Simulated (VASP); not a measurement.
# Ca2PbF6 (Fm-3m) in VASP: further runs, part 2 of 2

VASP 6.6.1.

### Step 5. Relaxation of cell and atoms, PBE (atoms taken out)

The input, INCAR:

```
SYSTEM = Ca2PbF6
ALGO = Normal
EDIFF = 1E-7
EDIFFG = -0.04
ENCUT = 600
GGA = PE
IBRION = 2
ISIF = 3
ISMEAR = 0
LASPH = .TRUE.
LCHARG = .FALSE.
LREAL = .FALSE.
LWAVE = .FALSE.
NELM = 80
NSW = 90
PREC = Accurate
SIGMA = 0.1
```

The input, KPOINTS:

```
k-points
0
G
  4 4 4
  0 0 0
```

The input, POSCAR:

```
Ca2PbF6
1.0
    0.0000000000      4.4815187600      4.4815187600
    4.4815187600      0.0000000000      4.4815187600
    4.4815187600      4.4815187600      0.0000000000
Ca Pb F
2 1 6
Direct
    0.2500000000      0.2500000000      0.2500000000
    0.7500000000      0.7500000000      0.7500000000
    0.0000000000      0.0000000000      0.0000000000
    0.7500000000      0.2500000000      0.2500000000
    0.2500000000      0.7500000000      0.7500000000
    0.2500000000      0.7500000000      0.2500000000
    0.7500000000      0.2500000000      0.7500000000
    0.2500000000      0.2500000000      0.7500000000
    0.7500000000      0.7500000000      0.2500000000
```

Command:

```console
$ cat potpaw_PBE.64/Ca_sv/POTCAR potpaw_PBE.64/Pb_d/POTCAR potpaw_PBE.64/F/POTCAR > POTCAR
$ mpirun -np 1 vasp_std > vasp.out
```

It took 6.9 min on 1 thread of Intel Xeon 6975P-C (Granite Rapids), shared host; peak memory 0.46 GiB.

It converged, with:

| Property | Result |
| --- | --- |
| Free energy | -41.6412 eV |
| Relaxed volume | 16.20 Å³/atom |
| Relaxed cell | a = 5.908 Å, b = 5.908 Å, c = 5.908 Å, α = 60.00°, β = 60.00°, γ = 60.00° |
| Space group after relaxing (to 0.1 Å) | Fm-3m (No. 225) |
| Energy gained by relaxing | 118.1 meV/atom |
| Ionic steps | 7 |
| Pressure after relaxing | 0.3 GPa |
| Band gap on the k mesh | 2.25 eV (least direct gap 2.59 eV) |

Step by step:
```csv
step,energy change (eV),largest force (eV/Å),pressure (GPa),volume (Å³)
1,0.0000,1.2020,-1.87,180.01
2,-0.4228,0.7238,-2.88,174.00
3,-0.8489,0.6563,-4.64,158.36
4,-1.0006,0.5428,-0.48,143.95
5,-1.0031,0.5533,-1.03,145.46
6,-1.0579,0.1531,-0.11,145.71
7,-1.0625,0.0020,0.28,145.81
```

Final structure:
```xyz
9
Lattice="0.0000 4.1775 4.1775 4.1775 0.0000 4.1775 4.1775 4.1775 0.0000" Properties=species:S:1:pos:R:3 pbc="T T T"
Ca    2.0887    2.0887    2.0887
Ca    6.2662    6.2662    6.2662
Pb    0.0000    0.0000    0.0000
F     2.2784    4.1775    4.1775
F     6.0766    4.1775    4.1775
F     4.1775    2.2784    4.1775
F     4.1775    6.0766    4.1775
F     4.1775    4.1775    2.2784
F     4.1775    4.1775    6.0766
```

Levels at points of the mesh, in eV from the valence-band top:
| k point | band 34 | band 35 | band 36 | band 37 | band 38 | band 39 | band 40 | band 41 | band 42 | band 43 |
| --- | --- | --- | --- | --- | --- | --- | --- | --- | --- | --- |
| (0.00, 0.00, 0.00) | -3.06 | -3.06 | -2.74 | -2.74 | -1.32 | 2.25 | 2.25 | 2.45 | 2.45 | 2.45 |
| (0.50, 0.00, 0.00) | -3.21 | -3.21 | -2.89 | -2.89 | -0.23 | 2.72 | 2.79 | 2.79 | 3.08 | 3.08 |
| (0.50, 0.50, 0.00) | -3.42 | -3.42 | -3.09 | -2.74 | -0.01 | 2.59 | 2.86 | 3.17 | 3.18 | 3.37 |

Caveat: the cell differs from its parent crystal (atoms taken out); the volume moved by over 15 % at a fixed basis, so the end points are rough; spin-orbit coupling is left out, which moves the levels of the heavy elements. A k mesh can miss the band edges.

### Step 6. Relaxation of cell and atoms, PBE (atoms taken out)

The input, INCAR:

```
ALGO     = Normal         # electronic algorithm
EDIFF    = 1E-7           # SCF threshold, eV
EDIFFG   = -0.01          # ionic threshold
ENCUT    = 600            # plane-wave cutoff, eV
GGA      = PE             # functional
IBRION   = 2              # ionic algorithm
ISIF     = 3              # what is computed and relaxed
ISMEAR   = 0              # smearing method
LASPH    = T              # aspherical terms in the spheres
LCHARG   = F              # write CHGCAR
LREAL    = F              # projectors in reciprocal space
LWAVE    = F              # write WAVECAR
NELM     = 100            # most SCF steps
NSW      = 100            # ionic steps
PREC     = Accurate       # precision mode
SIGMA    = 0.02           # smearing width, eV
```

The input, KPOINTS:

```
k-points
0
Gamma
  6 6 6
```

The input, POSCAR:

```
Ca2PbF6
1.0
    0.0000000000      4.2096899754      4.2096899754
    4.2096899754      0.0000000000      4.2096899754
    4.2096899754      4.2096899754      0.0000000000
Ca Pb F
2 1 6
Direct
    0.2500000000      0.2500000000      0.2500000000
    0.7500000000      0.7500000000      0.7500000000
    0.0000000000      0.0000000000      0.0000000000
    0.7288009353      0.2711990647      0.2711990647
    0.2711990647      0.7288009353      0.7288009353
    0.2711990647      0.7288009353      0.2711990647
    0.7288009353      0.2711990647      0.7288009353
    0.2711990647      0.2711990647      0.7288009353
    0.7288009353      0.7288009353      0.2711990647
```

Potentials or basis: VASP PAW PBE potentials, release 64 (Ca_sv, Pb_d, F).

Command:

```console
$ cat potpaw_PBE.64/Ca_sv/POTCAR potpaw_PBE.64/Pb_d/POTCAR potpaw_PBE.64/F/POTCAR > POTCAR
$ mpirun -np 1 vasp_std > vasp.out
```

Run time: 4.6 min. Hardware: 1 thread of Intel Xeon 6975P-C (Granite Rapids), shared host; peak memory 0.41 GiB.

The run converged. Its results:

- Free energy: -41.5744 eV
- Relaxed volume: 16.30 Å³/atom
- Relaxed cell: a = 5.920 Å, b = 5.920 Å, c = 5.920 Å, α = 60.00°, β = 60.00°, γ = 60.00°
- Space group after relaxing (to 0.1 Å): Fm-3m (No. 225)
- Energy gained by relaxing: 0.6 meV/atom
- Ionic steps: 4
- Pressure after relaxing: 0.0 GPa
- Largest force after relaxing: 0.003 eV/Å
- Band gap on the k mesh: 2.26 eV (least direct gap 2.59 eV)

Forces in eV/Å, atoms in the order of the input:
```
Ca   0.000  0.000  0.000
Ca   0.000  0.000  0.000
Pb   0.000  0.000  0.000
F    0.003  0.000  0.000
F   -0.003  0.000  0.000
F    0.000  0.003  0.000
F    0.000 -0.003  0.000
F    0.000  0.000  0.003
F    0.000  0.000 -0.003
```

The path:
```
step  energy change (eV)  largest force (eV/Å)  pressure (GPa)  volume (Å³)
   1              0.0000                0.0478           -0.57       149.20
   2             -0.0037                0.0694           -0.15       147.93
   3             -0.0044                0.0854            0.17       147.00
   4             -0.0058                0.0032            0.04       146.69
```

Final structure:
```cif
data_structure
_symmetry_space_group_name_H-M 'P 1'
_symmetry_Int_Tables_number 1
_cell_length_a 5.9198
_cell_length_b 5.9198
_cell_length_c 5.9198
_cell_angle_alpha 60.000
_cell_angle_beta 60.000
_cell_angle_gamma 60.000
_cell_volume 146.69
loop_
_atom_site_label
_atom_site_type_symbol
_atom_site_fract_x
_atom_site_fract_y
_atom_site_fract_z
_atom_site_occupancy
Ca1 Ca 0.25000 0.25000 0.25000 1
Ca2 Ca 0.75000 0.75000 0.75000 1
Pb1 Pb 0.00000 0.00000 0.00000 1
F1 F 0.72760 0.27240 0.27240 1
F2 F 0.27240 0.72760 0.72760 1
F3 F 0.27240 0.72760 0.27240 1
F4 F 0.72760 0.27240 0.72760 1
F5 F 0.27240 0.27240 0.72760 1
F6 F 0.72760 0.72760 0.27240 1
```

Levels at points of the mesh, in eV from the valence-band top:
```
           k point  band 36  band 37  band 38  band 39  band 40  band 41
(0.00, 0.00, 0.00)    -2.72    -2.72    -1.31     2.26     2.26     2.46
(0.50, 0.00, 0.00)    -2.88    -2.88    -0.22     2.71     2.79     2.79
(0.50, 0.50, 0.00)    -3.07    -2.73    -0.01     2.58     2.86     3.17
```

Caveat: the cell differs from its parent crystal (atoms taken out); spin-orbit coupling is left out, which moves the levels of the heavy elements.

### Step 7. The runs side by side

| task | cell | k mesh | cutoff (eV) | smearing | gap on the mesh (eV) | pressure (GPa) | relaxed volume (Å³/atom) | largest force (eV/Å) |
| --- | --- | --- | --- | --- | --- | --- | --- | --- |
| single point | a = 5.953 Å, angles 60.0°, 9 atoms, atomic positions A | 4 × 4 × 4 | 520 | gaussian 0.1 eV | 2.24 | -0.5 | - | 0.05 |
| single point | a = 6.338 Å, angles 60.0°, 9 atoms, atomic positions B | 4 × 4 × 4 | 520 | gaussian 0.1 eV | 1.54 | -1.8 | - | - |
| single point | a = 5.931 Å, angles 60.0°, 9 atoms, atomic positions C | 6 × 6 × 6 | 520 | gaussian 0.02 eV | 2.26 | -0.1 | - | 0.02 |
| relaxation of cell and atoms | relaxed from a = 6.338 Å, angles 60.0°, 9 atoms, atomic positions B | 4 × 4 × 4 | 600 | gaussian 0.1 eV | 2.25 | 0.3 | 16.20 | - |
| relaxation of cell and atoms | relaxed from a = 5.953 Å, angles 60.0°, 9 atoms, atomic positions A | 6 × 6 × 6 | 600 | gaussian 0.02 eV | 2.26 | 0.0 | 16.30 | - |

Alike in all rows: level PBE; potentials or basis VASP PAW PBE potentials, release 64 (Ca_sv, Pb_d, F); no spin polarisation.

Caveats: spin-orbit coupling is left out, which moves the levels of the heavy elements; the volume moved by over 15 % at a fixed basis, so the end points are rough (at least some runs).

Absolute energies hang on the potentials; compare differences alone.
